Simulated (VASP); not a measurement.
Set up this calculation in VASP 6.6.1, as the native input.

```
Task                   : single point
Functional             : PBEsol
Potentials or basis    : VASP PAW PBE potentials, release 64 (Zr_sv)
Cutoff                 : 520 eV
k mesh                 : 18 × 18 × 18
Occupations            : gaussian, width 0.15 eV
Spin                   : no spin polarisation
Dipole correction      : no
Further INCAR settings : ALGO = Normal; EDIFF = 1e-06; NBANDS = 12
```

The structure of Zr lies in POSCAR:

```
Zr
1.0
    0.0000000000      2.1648000000      2.2550000000
    2.1648000000      0.0000000000      2.2550000000
    2.1648000000      2.1648000000      0.0000000000
Zr
1
Direct
    0.0000000000      0.0000000000      0.0000000000
```

This cell differs from its parent crystal: strain -0.040 along x and y, +0.000 along z.

The input as run:

INCAR

```
SYSTEM = Zr
PREC = Accurate
ENCUT = 520
EDIFF = 1E-6
ISMEAR = 0
SIGMA = 0.15
LREAL = .False.
LASPH = .True.
NELM = 80
ALGO = Normal
ISIF = 2
LWAVE = .False.
LCHARG = .True.
GGA = PS
LELF = .True.
LVHAR = .True.
NBANDS = 12
```

KPOINTS

```
Automatic mesh
0
Gamma
  18 18 18
  0 0 0
```

Potentials or basis: VASP PAW PBE potentials, release 64 (Zr_sv).

The run is started by

```bash
$ cat potpaw_PBE.64/Zr_sv/POTCAR > POTCAR
$ mpirun -np 1 vasp_std > vasp.out
```

Results of the run:

```yaml
Pressure: 5.4 GPa
Band_gap_on_the_k_mesh: zero (bands 6 and 7 overlap by 1.62 eV)
```

Caveat: the cell differs from its parent crystal (strain -0.040 along x and y, +0.000 along z); the cell stands under pressure; the PAW data sets were made with another functional, which shifts forces and pressure a little.

Run time: 50 s on 1 thread of Intel(R) Xeon(R) 6975P-C (Granite Rapids) (shared host), peak memory 0.22 GiB.
